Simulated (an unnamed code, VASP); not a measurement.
**HC12 in VASP and in the unnamed code**

The input INCAR:

```
SYSTEM = HC12
ALGO = Normal ; DIPOL = 0.5 0.5 0.292
EDIFF = 1E-6 ; ENCUT = 520
IDIPOL = 3 ; ISIF = 2
ISMEAR = 0 ; LASPH = .True.
LCHARG = .False. ; LDIPOL = .True.
LREAL = Auto ; LWAVE = .False.
NBANDS = 68 ; NELM = 80
PREC = Accurate ; SIGMA = 0.05
```

KPOINTS

```
k-points
0
Gamma
  6 4 1
  0 0 0
```

POSCAR

```
HC12
1.0
    4.8892663280      0.0000000000      0.0000000000
   -2.4446331640      6.7739291692      0.0000000000
    0.0000000000      0.0000000000     22.7684096771
C H
24 2
Direct
    0.4020794403      0.3041588806      0.1756820110
    0.4020794403      0.8041588805      0.1756820110
    0.9020794403      0.3041588806      0.1756820110
    0.9020794403      0.8041588805      0.1756820110
    0.1630408159      0.3260816317      0.2059829668
    0.1630408159      0.8260816317      0.2059829668
    0.6630408159      0.3260816317      0.2059829668
    0.6630408159      0.8260816317      0.2059829668
    0.1846395683      0.3692791367      0.2666259491
    0.1846395683      0.8692791367      0.2666259491
    0.6846395683      0.3692791367      0.2666259491
    0.6846395683      0.8692791367      0.2666259491
    0.4461625696      0.3923265051      0.2960492075
    0.4461625696      0.8923265051      0.2960492075
    0.9461625696      0.3923265051      0.2960492075
    0.9461625696      0.8923265051      0.2960492075
    0.4715644646      0.4431294558      0.3591099590
    0.4715644646      0.9431294558      0.3591099590
    0.9715644646      0.4431294558      0.3591099590
    0.9715644646      0.9431294558      0.3591099590
    0.2327030006      0.4654044969      0.3851129614
    0.2327030006      0.9654044969      0.3851129614
    0.7327030006      0.4654044969      0.3851129614
    0.7327030006      0.9654044969      0.3851129614
    0.2327030006      0.8834082800      0.4189317485
    0.2327030006      1.0474007138      0.4189317485
```

Input for the unnamed code:

```yaml
crystal:
  lattice:
    - [4.889266328, 0.0, 0.0]
    - [-2.444633164, 6.7739291692, 0.0]
    - [0.0, 0.0, 22.7684096771]
  atoms:
    - { symbol: C, position: [0.4020794403, 0.3041588806, 0.175682011] }
    - { symbol: C, position: [0.4020794403, 0.8041588805, 0.175682011] }
    - { symbol: C, position: [0.9020794403, 0.3041588806, 0.175682011] }
    - { symbol: C, position: [0.9020794403, 0.8041588805, 0.175682011] }
    - { symbol: C, position: [0.1630408159, 0.3260816317, 0.2059829668] }
    - { symbol: C, position: [0.1630408159, 0.8260816317, 0.2059829668] }
    - { symbol: C, position: [0.6630408159, 0.3260816317, 0.2059829668] }
    - { symbol: C, position: [0.6630408159, 0.8260816317, 0.2059829668] }
    - { symbol: C, position: [0.1846395683, 0.3692791367, 0.2666259491] }
    - { symbol: C, position: [0.1846395683, 0.8692791367, 0.2666259491] }
    - { symbol: C, position: [0.6846395683, 0.3692791367, 0.2666259491] }
    - { symbol: C, position: [0.6846395683, 0.8692791367, 0.2666259491] }
    - { symbol: C, position: [0.4461625696, 0.3923265051, 0.2960492075] }
    - { symbol: C, position: [0.4461625696, 0.8923265051, 0.2960492075] }
    - { symbol: C, position: [0.9461625696, 0.3923265051, 0.2960492075] }
    - { symbol: C, position: [0.9461625696, 0.8923265051, 0.2960492075] }
    - { symbol: C, position: [0.4715644646, 0.4431294558, 0.359109959] }
    - { symbol: C, position: [0.4715644646, 0.9431294558, 0.359109959] }
    - { symbol: C, position: [0.9715644646, 0.4431294558, 0.359109959] }
    - { symbol: C, position: [0.9715644646, 0.9431294558, 0.359109959] }
    - { symbol: C, position: [0.2327030006, 0.4654044969, 0.3851129614] }
    - { symbol: C, position: [0.2327030006, 0.9654044969, 0.3851129614] }
    - { symbol: C, position: [0.7327030006, 0.4654044969, 0.3851129614] }
    - { symbol: C, position: [0.7327030006, 0.9654044969, 0.3851129614] }
    - { symbol: H, position: [0.2327030006, 0.88340828, 0.4189317485] }
    - { symbol: H, position: [0.2327030006, 1.0474007138, 0.4189317485] }
basis:
  ecutwfc: 420
kpoints:
  mp_grid: { grid: [6, 4, 1] }
hamiltonian:
  xc: lda
  pseudopotentials: { kind: paw, paw: { folder: soft_1 } }
scf:
  occupations: { method: gaussian, width: 0.05 }
output:
  forces: true
  eigenvalues: true
efield:
  axis: 3
  dipole_correction: true
  ramp_width: 0.04
```

Alike in both runs: task single point; functional LDA; k mesh 6 × 4 × 1; occupations gaussian, width 0.05 eV; no spin polarisation.

```csv
,VASP,unnamed code
version,VASP 6.6.1,unnamed code
potentials or method,"VASP PAW LDA potentials, release 64 (C, H), cutoff 520 eV","scalar-relativistic, plane waves, PAW"
valence electrons in the cell,98,98
```

The unnamed code gave:

* gap on the k mesh at the Fermi level (eV): none
* rms of the force components (eV/Å): 1.788

Problem. Estimate VASP's values.

Solution. gap on the k mesh at the Fermi level (eV): none; rms of the force components (eV/Å): 1.791.

LDA's correlation is that of Perdew and Zunger in VASP and of Perdew and Wang (1992) in the unnamed code. Atom by atom the forces differ by 0.023 eV/Å (rms over components). A gap of «none» marks a metal or a gap that the smearing closes.

How long it took:

|  | VASP | unnamed code |
| --- | --- | --- |
| wall time | not given | 85 s |
| run on | 1 core | 2 threads |
| processor | Intel Xeon 6975P-C (Granite Rapids) | Arm Neoverse N1 |
| launch command | `mpirun -np 1 vasp_std > vasp.out` | `dft run input.yaml --threads 2 --pin off --max-ram 6144MiB --backend cpu --events-out ev --progress --plain --runs-dir out` |

Each time is that of a single run on a shared host, so it is rough. A run may also have computed things that aren't shown. The unnamed code was a development build.
